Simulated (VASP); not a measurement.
# Si4C3 (Im-3m) in VASP: a series of runs

The runs below take Si4C3 through relaxation of cell and atoms, single point, with PBE.

All numbers are computed with VASP 6.6.1; they aren't measurements. Logs are shortened: lines on timing, memory, paths and dates and some standing lists are left out, and cuts for length are marked.

## Step 1: The cell of the first run

Symmetry: Im-3m, No. 229, cubic system. Conventional cell: a = 6.099 Å, b = 6.099 Å, c = 6.099 Å, α = 90.00°, β = 90.00°, γ = 90.00°. Within 3.5 Å of Si (site symmetry -3m) lie 6 C at 2.64 Å and 6 Si at 3.05 Å. C (site symmetry 4/mmm) has 8 Si at 2.64 Å and 4 C at 3.05 Å within 3.5 Å.

The cell was generated, and may not be a known phase.

## Step 2: Relaxation of cell and atoms, PBE

INCAR reads:

```
PREC = Accurate
ENCUT = 600
EDIFF = 1E-7
ISMEAR = 0
SIGMA = 0.2
LREAL = False
LASPH = True
NELM = 120
ALGO = Normal
ISIF = 3
LWAVE = False
LCHARG = False
GGA = PE
IBRION = 2
NSW = 36
EDIFFG = -0.08
GGA_COMPAT = False
NELMIN = 4
```

KPOINTS reads:

```
regular mesh
0
Gamma
  4 4 4
```

POSCAR reads:

```
Si4C3
1.0
   -3.0496596300      3.0496596300      3.0496596300
    3.0496596300     -3.0496596300      3.0496596300
    3.0496596300      3.0496596300     -3.0496596300
Si C
4 3
Direct
    0.5000000000      0.5000000000      0.5000000000
    0.0000000000      0.0000000000      0.5000000000
    0.0000000000      0.5000000000      0.0000000000
    0.5000000000      0.0000000000      0.0000000000
    0.0000000000      0.5000000000      0.5000000000
    0.5000000000      0.0000000000      0.5000000000
    0.5000000000      0.5000000000      0.0000000000
```

Potentials or basis: VASP PAW PBE potentials, release 64 (Si, C).

Started as:

```console
$ cat potpaw_PBE.64/Si/POTCAR potpaw_PBE.64/C/POTCAR > POTCAR
$ mpirun -np 1 vasp_std > vasp.out
```

OUTCAR:

```text
PREC = Accurate
   ENCUT = 600
   EDIFF = 1E-7
   ISMEAR = 0
   LREAL = False
   LASPH = True
   NELM = 120
   ISIF = 3
   GGA = PE
   IBRION = 2
   NSW = 36
   EDIFFG = -0.08
   NELMIN = 4

 ion  position               nearest neighbor table
   1  0.500  0.500  0.500-   2 3.05   3 3.05   4 3.05   4 3.05   3 3.05   2 3.05
   2  0.000  0.000  0.500-   1 3.05   3 3.05   4 3.05   3 3.05   4 3.05   1 3.05
   3  0.000  0.500  0.000-   1 3.05   2 3.05   4 3.05   2 3.05   1 3.05   4 3.05
   4  0.500  0.000  0.000-   1 3.05   2 3.05   3 3.05   1 3.05   2 3.05   3 3.05
   5  0.000  0.500  0.500-
   6  0.500  0.000  0.500-
   7  0.500  0.500  0.000-

  LATTYP: Found a body centered cubic cell.
 ALAT       =     6.0993192600

  Lattice vectors:

 A1 = (  -3.0496596300,   3.0496596300,   3.0496596300)
 A2 = (   3.0496596300,  -3.0496596300,   3.0496596300)
 A3 = (   3.0496596300,   3.0496596300,  -3.0496596300)

Analysis of symmetry for initial positions (statically):
=====================================================================
 Subroutine PRICEL returns:
 Original cell was already a primitive cell.

 Routine SETGRP: Setting up the symmetry group for a
 body centered cubic supercell.

 Subroutine GETGRP returns: Found 48 space group operations
 (whereof 48 operations were pure point group operations)
 out of a pool of 48 trial point group operations.

The static configuration has the point symmetry O_h .

Analysis of symmetry for dynamics (positions and initial velocities):
=====================================================================
 Subroutine PRICEL returns:
 Original cell was already a primitive cell.

 Routine SETGRP: Setting up the symmetry group for a
 body centered cubic supercell.

 Subroutine GETGRP returns: Found 48 space group operations
 (whereof 48 operations were pure point group operations)
 out of a pool of 48 trial point group operations.

The dynamic configuration has the point symmetry O_h .

 Subroutine INISYM returns: Found 48 space group operations
 (whereof 48 operations are pure point group operations),
 and found     1 'primitive' translations

----------------------------------------------------------------------------------------

                                     Primitive cell

  volume of cell :     113.4525

  direct lattice vectors                    reciprocal lattice vectors
    -3.049659630  3.049659630  3.049659630     0.000000000  0.163952723  0.163952723
     3.049659630 -3.049659630  3.049659630     0.163952723  0.000000000  0.163952723
     3.049659630  3.049659630 -3.049659630     0.163952723  0.163952723  0.000000000

  length of vectors
     5.282165425  5.282165425  5.282165425     0.231864164  0.231864164  0.231864164

  position of ions in fractional coordinates (direct lattice)
     0.500000000  0.500000000  0.500000000
     0.000000000  0.000000000  0.500000000
     0.000000000  0.500000000  0.000000000
     0.500000000  0.000000000  0.000000000
     0.000000000  0.500000000  0.500000000
     0.500000000  0.000000000  0.500000000
     0.500000000  0.500000000  0.000000000

  ion indices of the primitive-cell ions
   primitive index   ion index
                 1           1
                 2           2
                 3           3
                 4           4
                 5           5
                 6           6
                 7           7

----------------------------------------------------------------------------------------

 KPOINTS: regular mesh

Automatic generation of k-mesh.
 Grid dimensions read from file:
 generate k-points for:    4    4    4

 Generating k-lattice:

  Cartesian coordinates                     Fractional coordinates (reciprocal lattice)
     0.000000000  0.040988181  0.040988181     0.250000000  0.000000000  0.000000000
     0.040988181  0.000000000  0.040988181     0.000000000  0.250000000  0.000000000
     0.040988181  0.040988181  0.000000000     0.000000000  0.000000000  0.250000000

  Length of vectors
     0.057966041  0.057966041  0.057966041

  Shift w.r.t. Gamma in fractional coordinates (k-lattice)
     0.000000000  0.000000000  0.000000000

 Subroutine IBZKPT returns following result:
 ===========================================

 Found      8 irreducible k-points:

 Following reciprocal coordinates:
            Coordinates               Weight
  0.000000  0.000000  0.000000      1.000000
  0.250000  0.000000  0.000000     12.000000
  0.500000  0.000000  0.000000      6.000000
  0.250000  0.250000  0.000000     24.000000
  0.250000  0.250000  0.250000      2.000000
 -0.250000  0.250000  0.250000      6.000000
  0.500000  0.500000  0.250000     12.000000
  0.500000  0.500000  0.500000      1.000000
   k-points           NKPTS =      8   k-points in BZ     NKDIM =      8   number of bands    NBANDS=     18
   number of dos      NEDOS =    301   number of ions     NIONS =      7
   total plane-waves  NPLWV =  74088
   dimension x,y,z NGX =    42 NGY =   42 NGZ =   42
   dimension x,y,z NGXF=    84 NGYF=   84 NGZF=   84
   ions per type =               4   3
   NGX,Y,Z   is equivalent  to a cutoff of  13.22, 13.22, 13.22 a.u.
   NGXF,Y,Z  is equivalent  to a cutoff of  26.44, 26.44, 26.44 a.u.
 SYSTEM =  unknown system
   PREC   = accura    normal or accurate (medium, high low for compatibility)
   ISTART =      0    job   : 0-new  1-cont  2-samecut
   ICHARG =      2    charge: 1-file 2-atom 10-const
   ISPIN  =      1    spin polarized calculation?
   LNONCOLLINEAR =      F non collinear calculations
   LSORBIT =      F    spin-orbit coupling
   LASPH  =      T    aspherical Exc in radial PAW
   ENCUT  =  600.0 eV  44.10 Ry    6.64 a.u.  10.55 10.55 10.55*2*pi/ulx,y,z
   NELM   =    120;   NELMIN=  4; NELMDL= -5     # of ELM steps
   EDIFF  = 0.1E-06   stopping-criterion for ELM
   LREAL  =      F    real-space projection
   EDIFFG = -.8E-01   stopping-criterion for IOM
   NSW    =     36    number of steps for IOM
   IBRION =      2    ionic relax: 0-MD 1-quasi-New 2-CG
   NFREE  =      1    steps in history (QN), initial steepest desc. (CG)
   ISIF   =      3    stress and relaxation
   ISYM   =      2    0-nonsym 1-usesym 2-fastsym
   POTIM  = 0.5000    time-step for ionic-motion
   TEBEG  =    0.0;   TEEND  =   0.0 temperature during run
   PSTRESS=    0.0 pullay stress
   NELECT =      28.0000    total number of electrons
   NUPDOWN=      -1.0000    fix difference up-down
   EMIN   =  10.00;   EMAX   =-10.00  energy-range for DOS
   EFERMI =   0.00;   METHOD = LEGACY
   ISMEAR =     0;   SIGMA  =   0.20  broadening in eV -4-tet -1-fermi 0-gaus
   EFERMI_NEDOS =   21; number of points for ismear=-14 and -15
   IALGO  =     38    algorithm
   IMIX   =      4    mixing-type and parameters
     AMIX     =   0.40;   BMIX     =  1.00
     AMIX_MAG =   1.60;   BMIX_MAG =  1.00
  volume/ion in A,a.u.               =      16.21       109.37
  Fermi-wavevector in a.u.,A,eV,Ry     =   1.026887  1.940536 14.347311  1.054498
  Thomas-Fermi vector in A             =   2.160804
   LORBIT       =      0    0 simple, 1 ext, 2 COOP (PROOUT), +10 PAW based schemes
   GGA     = PE    functional components
   LHFCALC =     F    Hartree Fock is set to
   AEXX    =    0.0000 exact exchange contribution
   IVDW    =     0    specifies the selected vdW correction
   LEPSILON=     F    determine dielectric tensor
   LRPA    =     F    only Hartree local field effects (RPA)
 conjugate gradient relaxation of ions
 non-spin polarized calculation
 Gauss-broadening in eV      SIGMA  =   0.20
  energy-cutoff  :      600.00
  volume of cell :      113.45
 maximum number of plane-waves:      3812
   NGX = 21   NGY = 21   NGZ = 21

--------------------------------------- Ionic step        1  -------------------------------------------

 number of electron      27.9999998 magnetization

 Free energy of the ion-electron system (eV)
  ---------------------------------------------------
  ext. energy  EPLUGINS =         0.00000000
  ---------------------------------------------------
  free energy    TOTEN  =       -33.31027934 eV

  energy without entropy =      -33.21440187  energy(sigma->0) =      -33.26234060

------------------------ aborting loop because EDIFF is reached ----------------------------------------

  FORCE on cell =-STRESS in cart. coord.  units (eV):
  Direction    XX          YY          ZZ          XY          YZ          ZX
  --------------------------------------------------------------------------------------
  -------------------------------------------------------------------------------------
  Total      -15.1257726    -15.1257726    -15.1257726      0.0000000     -0.0000000      0.0000000
  in kB     -213.6062943   -213.6062943   -213.6062943      0.0000000     -0.0000000      0.0000000
  external PRESSURE =    -213.6062943 kB  Pullay stress =       0.0000000 kB
[... 26 lines left out ...]
  energy  without entropy=      -33.2144018667  energy(sigma->0) =      -33.26234060

--------------------------------------- Ionic step        2  -------------------------------------------

 number of electron      28.0000000 magnetization

 E-fermi :   8.7657     XC(G=0): -11.4046

 val. band max:        8.7420438815   @ k =  -0.2500   0.2500   0.2500
 cond. band min:       8.8229791686   @ k =   0.0000   0.0000   0.0000
 fundamental gap:      0.0809352872
 Fermi energy:         8.7656502321

 k-point     1 :       0.0000    0.0000    0.0000
  band No.  band energies     occupation
      1      -6.9117      2.00000
      2      -0.7682      2.00000
      3      -0.7682      2.00000
      4       1.6666      2.00000
      5       1.6666      2.00000
      6       1.6666      2.00000
[... 10 lines left out ...]
     17      13.6305      0.00000
     18      13.6305      0.00000
[... 183 lines left out ...]
  energy  without entropy=      -36.9310452614  energy(sigma->0) =      -36.96097069

--------------------------------------- Ionic step        3  -------------------------------------------

 number of electron      27.9999999 magnetization

 Free energy of the ion-electron system (eV)
  ---------------------------------------------------
  ext. energy  EPLUGINS =         0.00000000
  ---------------------------------------------------
  free energy    TOTEN  =       -37.31524909 eV

  energy without entropy =      -37.25823757  energy(sigma->0) =      -37.28674333

 E-fermi :  10.2086     XC(G=0): -11.8577

 val. band max:       10.1693931925   @ k =   0.0000   0.0000   0.0000
 cond. band min:      10.3019935593   @ k =  -0.2500   0.2500   0.2500
 fundamental gap:      0.1326003668
 Fermi energy:        10.2085786279

 k-point     1 :       0.0000    0.0000    0.0000
  band No.  band energies     occupation
      1      -6.6124      2.00000
      2       0.2518      2.00000
      3       0.2518      2.00000
      4       2.2809      2.00000
      5       2.2809      2.00000
      6       2.2809      2.00000
[... 10 lines left out ...]
     17      15.4927      0.00000
     18      15.4927      0.00000
[... 179 lines left out ...]
  FREE ENERGIE OF THE ION-ELECTRON SYSTEM (eV)
  ---------------------------------------------------
  free  energy   TOTEN  =       -37.3152490856 eV

  energy  without entropy=      -37.2582375659  energy(sigma->0) =      -37.28674333

 reached required accuracy - stopping structural energy minimisation
```

It took 67 s on 1 thread of Intel Xeon 8481C, shared host; peak memory 0.26 GiB.

What came out:

| Property | Result |
| --- | --- |
| Free energy | -37.3152 eV |
| Relaxed volume | 10.48 Å³/atom |
| Relaxed cell | a = 4.568 Å, b = 4.568 Å, c = 4.568 Å, α = 109.47°, β = 109.47°, γ = 109.47° |
| Space group after relaxing (to 0.1 Å) | Im-3m (No. 229) |
| Energy gained by relaxing | 572.1 meV/atom |
| Ionic steps | 3 |
| Pressure after relaxing | 0.0 GPa |
| Band gap on the k mesh | zero (bands 14 and 15 overlap by 2.29 eV) |

Step by step:
```
step  energy change (eV)  largest force (eV/Å)  pressure (GPa)  volume (Å³)
   1              0.0000                0.0000          -21.36       113.45
   2             -3.6806                0.0000          -11.39        81.54
   3             -4.0050                0.0000            0.03        73.37
```

Final structure:
```
Si C
1.0
    -2.63720    2.63720    2.63720
     2.63720   -2.63720    2.63720
     2.63720    2.63720   -2.63720
Si C
4 3
Direct
  0.50000 0.50000 0.50000
  0.00000 0.00000 0.50000
  0.00000 0.50000 0.00000
  0.50000 0.00000 0.00000
  0.00000 0.50000 0.50000
  0.50000 0.00000 0.50000
  0.50000 0.50000 0.00000
```

Caveat: the k points lie up to 0.42 Å⁻¹ apart in the final cell, too coarse for converged energies and pressures of a metal; the volume moved by over 15 % at a fixed basis, so the end points are rough.

## Step 3: Single point, PBE

This run uses another cell than the first one, of 10.49 Å³/atom.

INCAR reads:

```
PREC = Accurate
ENCUT = 600
EDIFF = 1E-6
ISMEAR = 0
SIGMA = 0.2
LREAL = F
LASPH = T
NELM = 120
ALGO = Normal
ISIF = 2
LWAVE = F
LCHARG = T
GGA = PE
LELF = T
LVHAR = T
NBANDS = 23
GGA_COMPAT = F
```

KPOINTS reads:

```
Automatic mesh
0
Gamma
  4 4 4
```

Changes to POSCAR since step 2:

```diff
@@ -2,5 +2,5 @@
 1.0
-   -3.0496596300      3.0496596300      3.0496596300
-    3.0496596300     -3.0496596300      3.0496596300
-    3.0496596300      3.0496596300     -3.0496596300
+   -2.6376200542      2.6376200542      2.6376200542
+    2.6376200542     -2.6376200542      2.6376200542
+    2.6376200542      2.6376200542     -2.6376200542
 Si C
```

Potentials or basis: VASP PAW PBE potentials, release 64 (Si, C).

Started as:

```console
$ cat potpaw_PBE.64/Si/POTCAR potpaw_PBE.64/C/POTCAR > POTCAR
$ mpirun -np 1 vasp_std > vasp.out
```

It took 17 s on 1 thread of Intel Xeon 8481C, shared host; peak memory 0.2 GiB.

The run converged. Its results:

| Quantity | Value |
| --- | --- |
| Free energy | -37.2949 eV |
| Pressure | -0.1 GPa |
| Band gap on the k mesh | zero (bands 14 and 15 overlap by 2.29 eV) |

Levels at points of the mesh, in eV from the Fermi level:
```csv
k point,band 10,band 11,band 12,band 13,band 14,band 15,band 16,band 17,band 18,band 19
"(0.00, 0.00, 0.00)",-5.10,-5.10,-5.10,-3.04,-0.04,-0.04,-0.04,5.28,5.28,5.28
"(0.50, 0.00, 0.00)",-4.29,-2.29,-0.22,0.44,0.49,0.64,0.87,1.01,1.42,1.52
"(0.50, 0.50, 0.50)",-2.46,-1.12,-1.12,-1.12,0.82,0.82,0.82,1.03,4.53,4.53
```

Caveat: the k points lie up to 0.42 Å⁻¹ apart, too coarse for converged energies and pressures of a metal.

The gap in the log of VASP goes by the Fermi energy; the results here count the filled bands.